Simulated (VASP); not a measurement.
# Sn (Fd-3m) in VASP: notebook, part 2 of 2

VASP 6.6.1. Earlier steps stand in the parts before.

### Step 3. Single point, LDA, non-collinear spin, zero start, spin-orbit coupling

INCAR reads:

```
SYSTEM = Sn
PREC = Accurate
ENCUT = 520
EDIFF = 1E-6
ISMEAR = -1
SIGMA = 0.05
LREAL = .False.
LASPH = .True.
NELM = 150
ALGO = Normal
ISIF = 2
LWAVE = .False.
LCHARG = .True.
MAGMOM = 0 0 0 0 0 0
LORBIT = 11
LSORBIT = .True.
GGA_COMPAT = .False.
LORBMOM = .True.
LVHAR = .True.
NBANDS = 40
```

KPOINTS reads:

```
regular mesh
0
Gamma
  5 5 5
  0 0 0
```

POSCAR reads:

```
Sn
1.0
    0.0000000000      3.2333428000      3.2333428000
    3.2333428000      0.0000000000      3.2333428000
    3.2333428000      3.2333428000      0.0000000000
Sn
2
Direct
    0.7500000000      0.7500000000      0.7500000000
    0.5000000000      0.5000000000      0.5000000000
```

Potentials or basis: VASP PAW LDA potentials, release 64 (Sn_d).

The run is started by

```sh
cat potpaw_LDA.64/Sn_d/POTCAR > POTCAR
mpirun -np 1 vasp_ncl > vasp.out
```

OUTCAR:

```text
SYSTEM = Sn
   PREC = Accurate
   ENCUT = 520
   EDIFF = 1E-6
   ISMEAR = -1
   LREAL = .False.
   LASPH = .True.
   NELM = 150
   ISIF = 2
   LORBIT = 11
   LSORBIT = .True.

 ion  position               nearest neighbor table
   1  0.750  0.750  0.750-   2 2.80   2 2.80   2 2.80   2 2.80
   2  0.500  0.500  0.500-   1 2.80   1 2.80   1 2.80   1 2.80

  LATTYP: Found a face centered cubic cell.
 ALAT       =     6.4666856000

  Lattice vectors:

 A1 = (   0.0000000000,   3.2333428000,   3.2333428000)
 A2 = (   3.2333428000,   0.0000000000,   3.2333428000)
 A3 = (   3.2333428000,   3.2333428000,   0.0000000000)

Analysis of symmetry for initial positions (statically):
=====================================================================
 Subroutine PRICEL returns:
 Original cell was already a primitive cell.

 Routine SETGRP: Setting up the symmetry group for a
 face centered cubic supercell.

 Subroutine GETGRP returns: Found 48 space group operations
 (whereof 24 operations were pure point group operations)
 out of a pool of 48 trial point group operations.

The static configuration has the point symmetry T_d .
 The point group associated with its full space group is O_h .

Analysis of symmetry for dynamics (positions and initial velocities):
=====================================================================
 Subroutine PRICEL returns:
 Original cell was already a primitive cell.

 Routine SETGRP: Setting up the symmetry group for a
 face centered cubic supercell.

 Subroutine GETGRP returns: Found 48 space group operations
 (whereof 24 operations were pure point group operations)
 out of a pool of 48 trial point group operations.

The dynamic configuration has the point symmetry T_d .
 The point group associated with its full space group is O_h .

Analysis of structural, dynamic, and magnetic symmetry:
=====================================================================
 Subroutine PRICEL returns:
 Original cell was already a primitive cell.

 Routine SETGRP: Setting up the symmetry group for a
 face centered cubic supercell.

 Subroutine GETGRP returns: Found 48 space group operations
 (whereof 24 operations were pure point group operations)
 out of a pool of 48 trial point group operations.

The overall configuration has the point symmetry T_d .
 The point group associated with its full space group is O_h .

 Subroutine INISYM returns: Found 48 space group operations
 (whereof 24 operations are pure point group operations),
 and found     1 'primitive' translations

----------------------------------------------------------------------------------------

                                     Primitive cell

  volume of cell :      67.6060

  direct lattice vectors                    reciprocal lattice vectors
     0.000000000  3.233342800  3.233342800    -0.154638723  0.154638723  0.154638723
     3.233342800  0.000000000  3.233342800     0.154638723 -0.154638723  0.154638723
     3.233342800  3.233342800  0.000000000     0.154638723  0.154638723 -0.154638723

  length of vectors
     4.572637240  4.572637240  4.572637240     0.267842124  0.267842124  0.267842124

  position of ions in fractional coordinates (direct lattice)
     0.750000000  0.750000000  0.750000000
[... 558 lines left out ...]
  -------------------------------------------------------------------------------------
  Total        0.1277070      0.1277070      0.1277070      0.0000000      0.0000000      0.0000000
  in kB        3.0264957      3.0264957      3.0264957      0.0000000      0.0000000      0.0000000
  external PRESSURE =       3.0264957 kB  Pullay stress =       0.0000000 kB

 VOLUME and BASIS-vectors are now :
 -----------------------------------------------------------------------------
  energy-cutoff  :      520.00
  volume of cell :       67.61
      direct lattice vectors                 reciprocal lattice vectors
     0.000000000  3.233342800  3.233342800    -0.154638723  0.154638723  0.154638723
     3.233342800  0.000000000  3.233342800     0.154638723 -0.154638723  0.154638723
     3.233342800  3.233342800  0.000000000     0.154638723  0.154638723 -0.154638723

 POSITION                                       TOTAL-FORCE (eV/Angst)
 -----------------------------------------------------------------------------------
      4.85001      4.85001      4.85001         0.000000      0.000000      0.000000
      3.23334      3.23334      3.23334        -0.000000     -0.000000     -0.000000
 -----------------------------------------------------------------------------------
    total drift:                                0.000000      0.000000      0.000000

  FREE ENERGIE OF THE ION-ELECTRON SYSTEM (eV)
  ---------------------------------------------------
  free  energy   TOTEN  =        -8.9827519986 eV

  energy  without entropy=       -8.9790771572  energy(sigma->0) =       -8.98091458

 orbital moment (x)

 # of ion     p       d       tot
 ----------------------------------------
  1         0.000  -0.000   0.000
  2         0.000  -0.000  -0.000
 ----------------------------------------
            0.000  -0.000   0.000

 orbital moment (y)

 # of ion     p       d       tot
 ----------------------------------------
  1         0.000  -0.000   0.000
  2         0.000  -0.000   0.000
 ----------------------------------------
            0.000  -0.000   0.000

 orbital moment (z)

 # of ion     p       d       tot
 ----------------------------------------
  1         0.000   0.000   0.000
  2         0.000   0.000   0.000
 ----------------------------------------
            0.000   0.000   0.000

 Spin-Orbit-Coupling matrix elements

 Ion:    1  E_soc:     -0.1210266
 l=   1
     0.0000000    -0.0137300    -0.0137300
    -0.0137300     0.0000000    -0.0137300
    -0.0137300    -0.0137300     0.0000000
 l=   2
     0.0000000    -0.0012809     0.0000000    -0.0012809    -0.0051602
    -0.0012809     0.0000000    -0.0038701    -0.0012809    -0.0012900
     0.0000000    -0.0038701     0.0000000    -0.0038701     0.0000000
    -0.0012809    -0.0012809    -0.0038701     0.0000000    -0.0012900
    -0.0051602    -0.0012900     0.0000000    -0.0012900     0.0000000
 l=   3
     0.0000000     0.0000000     0.0000000     0.0000000     0.0000000     0.0000000     0.0000000
     0.0000000     0.0000000     0.0000000     0.0000000     0.0000000     0.0000000     0.0000000
     0.0000000     0.0000000     0.0000000     0.0000000     0.0000000     0.0000000     0.0000000
     0.0000000     0.0000000     0.0000000     0.0000000     0.0000000     0.0000000     0.0000000
     0.0000000     0.0000000     0.0000000     0.0000000     0.0000000     0.0000000     0.0000000
     0.0000000     0.0000000     0.0000000     0.0000000     0.0000000     0.0000000     0.0000000
     0.0000000     0.0000000     0.0000000     0.0000000     0.0000000     0.0000000     0.0000000

 Ion:    2  E_soc:     -0.1210266
 l=   1
     0.0000000    -0.0137300    -0.0137300
    -0.0137300     0.0000000    -0.0137300
    -0.0137300    -0.0137300     0.0000000
 l=   2
     0.0000000    -0.0012809     0.0000000    -0.0012809    -0.0051602
    -0.0012809     0.0000000    -0.0038701    -0.0012809    -0.0012900
     0.0000000    -0.0038701     0.0000000    -0.0038701     0.0000000
    -0.0012809    -0.0012809    -0.0038701     0.0000000    -0.0012900
    -0.0051602    -0.0012900     0.0000000    -0.0012900     0.0000000
 l=   3
     0.0000000     0.0000000     0.0000000     0.0000000     0.0000000     0.0000000     0.0000000
     0.0000000     0.0000000     0.0000000     0.0000000     0.0000000     0.0000000     0.0000000
     0.0000000     0.0000000     0.0000000     0.0000000     0.0000000     0.0000000     0.0000000
     0.0000000     0.0000000     0.0000000     0.0000000     0.0000000     0.0000000     0.0000000
     0.0000000     0.0000000     0.0000000     0.0000000     0.0000000     0.0000000     0.0000000
     0.0000000     0.0000000     0.0000000     0.0000000     0.0000000     0.0000000     0.0000000
     0.0000000     0.0000000     0.0000000     0.0000000     0.0000000     0.0000000     0.0000000

 total charge

# of ion       s       p       d       tot
------------------------------------------
    1        1.170   1.238   9.968  12.376
    2        1.170   1.238   9.968  12.376
--------------------------------------------------
tot          2.340   2.476  19.937  24.753

 magnetization (x)

# of ion       s       p       d       tot
------------------------------------------
    1        0.000   0.000   0.000   0.000
    2        0.000   0.000  -0.000   0.000
--------------------------------------------------
tot          0.000   0.000   0.000   0.000

 magnetization (y)

# of ion       s       p       d       tot
------------------------------------------
    1        0.000   0.000   0.000   0.000
    2        0.000   0.000  -0.000  -0.000
--------------------------------------------------
tot          0.000   0.000   0.000   0.000

 magnetization (z)

# of ion       s       p       d       tot
------------------------------------------
    1       -0.000   0.000   0.000   0.000
    2       -0.000  -0.000   0.000  -0.000
--------------------------------------------------
tot         -0.000  -0.000   0.000  -0.000
```

OSZICAR:

```text
N       E                     dE             d eps       ncg     rms          rms(c)
DAV:   1     0.296043630755E+03    0.29604E+03   -0.13918E+04   880   0.206E+03
DAV:   2     0.357928830666E+02   -0.26025E+03   -0.25265E+03   800   0.583E+02
DAV:   3    -0.691945641296E+01   -0.42712E+02   -0.42341E+02   936   0.192E+02
DAV:   4    -0.905374652333E+01   -0.21343E+01   -0.21323E+01   920   0.487E+01
DAV:   5    -0.911918549697E+01   -0.65439E-01   -0.65436E-01  1032   0.874E+00    0.354E+00
DAV:   6    -0.902830261283E+01    0.90883E-01   -0.49884E-02  1016   0.222E+00    0.204E+00
DAV:   7    -0.898325145929E+01    0.45051E-01   -0.48896E-02   848   0.204E+00    0.121E+00
DAV:   8    -0.898253713735E+01    0.71432E-03   -0.67824E-03  1184   0.596E-01    0.129E-01
DAV:   9    -0.898277051474E+01   -0.23338E-03   -0.95506E-04  1024   0.480E-01    0.319E-02
DAV:  10    -0.898274469464E+01    0.25820E-04   -0.13499E-04  1064   0.192E-01    0.171E-02
DAV:  11    -0.898275197715E+01   -0.72825E-05   -0.90264E-06  1008   0.296E-02    0.708E-03
DAV:  12    -0.898275199860E+01   -0.21452E-07   -0.33305E-07   672   0.791E-03
   1 F= -.89827520E+01 E0= -.89809146E+01  d E =-.367484E-02  mag=    -0.0000    -0.0000     0.0000
```

stdout:

```text
POSCAR found type information on POSCAR Sn
 POSCAR found :  1 types and       2 ions
 scaLAPACK will be used
 LDA part: xc-table for (Slater(with rela. corr.)+CA(PZ))
 , standard interpolation
 POSCAR, INCAR and KPOINTS ok, starting setup
 FFT: planning ... GRIDC
 FFT: planning ... GRID_SOFT
 FFT: planning ... GRID
 WAVECAR not read
 entering main loop
```

Wall time 39 s (1 thread of Intel Xeon Platinum 8488C (Sapphire Rapids), shared host); peak memory 0.3 GiB.

Results:

| Quantity | Value |
| --- | --- |
| Free energy | -8.9828 eV |
| Pressure | 0.3 GPa |
| Net moment | 0.00 μB per cell |
| Valence electrons inside the program's atomic spheres | Sn 12.38 |

Moments on the atoms (μB; x, y, z):
```
Sn  0.00 0.00 0.00
Sn  0.00 0.00 0.00
```

### Step 4. Relaxation of cell and atoms, r2SCAN

POSCAR is that of step 3.

INCAR.step1 reads:

```
SYSTEM = Sn
PREC     = Accurate       ! precision mode
ENCUT    = 600            ! plane-wave cutoff, eV
ISMEAR   = -1             ! smearing method
SIGMA    = 0.05           ! smearing width, eV
LREAL    = .FALSE.        ! projectors in reciprocal space
LASPH    = .TRUE.         ! aspherical terms in the spheres
NELM     = 100            ! most SCF steps
GGA      = PE             ! functional
ALGO     = Normal         ! electronic algorithm
EDIFF    = 1E-4           ! SCF threshold, eV
LWAVE    = .TRUE.         ! write WAVECAR
LCHARG   = .FALSE.        ! write CHGCAR
```

INCAR.step2 reads:

```
SYSTEM = Sn
PREC     = Accurate       ! precision mode
ENCUT    = 600            ! plane-wave cutoff, eV
EDIFF    = 1E-7           ! SCF threshold, eV
ISMEAR   = -1             ! smearing method
SIGMA    = 0.05           ! smearing width, eV
LREAL    = .FALSE.        ! projectors in reciprocal space
LASPH    = .TRUE.         ! aspherical terms in the spheres
NELM     = 100            ! most SCF steps
ALGO     = Normal         ! electronic algorithm
ISIF     = 3              ! what is computed and relaxed
LWAVE    = .FALSE.        ! write WAVECAR
LCHARG   = .FALSE.        ! write CHGCAR
METAGGA  = R2SCAN         ! meta-GGA
LMIXTAU  = .TRUE.       
IBRION   = 2              ! ionic algorithm
NSW      = 60             ! ionic steps
EDIFFG   = -0.01          ! ionic threshold
ISTART   = 1
```

KPOINTS reads:

```
Automatic mesh
0
G
  7 7 7
  0 0 0
```

Potentials or basis: VASP PAW PBE potentials, release 64 (Sn_d).

The run is started by

```sh
cat potpaw_PBE.64/Sn_d/POTCAR > POTCAR
cp INCAR.step1 INCAR
mpirun -np 1 vasp_std > vasp.out
cp INCAR.step2 INCAR
mpirun -np 1 vasp_std > vasp.out
```

It took 3.8 min on 1 thread of Intel Xeon Platinum 8488C (Sapphire Rapids), shared host; peak memory 0.27 GiB.

It converged, with:

| Property | Result |
| --- | --- |
| Free energy | -49.4823 eV |
| Relaxed volume | 35.40 Å³/atom |
| Relaxed cell | a = 4.644 Å, b = 4.644 Å, c = 4.644 Å, α = 60.00°, β = 60.00°, γ = 60.00° |
| Space group after relaxing (to 0.1 Å) | Fd-3m (No. 227) |
| Energy gained by relaxing | 10.7 meV/atom |
| Ionic steps | 3 |
| Pressure after relaxing | 0.0 GPa |
| Band gap on the k mesh | zero (filled and empty bands touch) |

Step by step:
```tsv
step	energy change (eV)	largest force (eV/Å)	pressure (GPa)	volume (Å³)
1	0.0000	0.0000	2.25	67.61
2	-0.0171	0.0000	-0.88	72.35
3	-0.0214	0.0000	0.00	70.81
```

Final structure:
```
Sn
1.0
     0.00000    3.28359    3.28359
     3.28359    0.00000    3.28359
     3.28359    3.28359    0.00000
Sn
2
Cartesian
  4.9254 4.9254 4.9254
  3.2836 3.2836 3.2836
```

Levels at points of the mesh, in eV from the Fermi level:
| k point | band 11 | band 12 | band 13 | band 14 | band 15 | band 16 | band 17 | band 18 |
| --- | --- | --- | --- | --- | --- | --- | --- | --- |
| (0.00, 0.00, 0.00) | -10.87 | -0.60 | 0.02 | 0.02 | 0.02 | 2.23 | 2.23 | 2.23 |

Caveat: the PAW data sets were made with another functional, which shifts forces and pressure a little; spin-orbit coupling is left out, which moves the levels of the heavy elements. Zero-point motion and thermal expansion aren't in these numbers.

### Step 5. The runs side by side

```tsv
task	level	potentials or basis	spin	cell	k mesh	cutoff (eV)	gap on the mesh (eV)	pressure (GPa)	relaxed volume (Å³/atom)
relaxation of cell and atoms	PBEsol	VASP PAW PBE potentials, release 64 (Sn_d)	off	relaxed	7 × 7 × 7	600	none	0.0	34.96
single point	LDA	VASP PAW LDA potentials, release 64 (Sn_d)	non-collinear, zero start, SOC	as given	5 × 5 × 5	520	-	0.3	-
relaxation of cell and atoms	r2SCAN	VASP PAW PBE potentials, release 64 (Sn_d)	off	relaxed	7 × 7 × 7	600	none	0.0	35.40
```

Alike in all rows: smearing fermi-dirac 0.05 eV.

Caveats: the PAW data sets were made with another functional, which shifts forces and pressure a little (at least some runs); spin-orbit coupling is left out, which moves the levels of the heavy elements (at least some runs).

Total energies depend on the potentials used, so only differences within one code and one set of settings carry meaning.
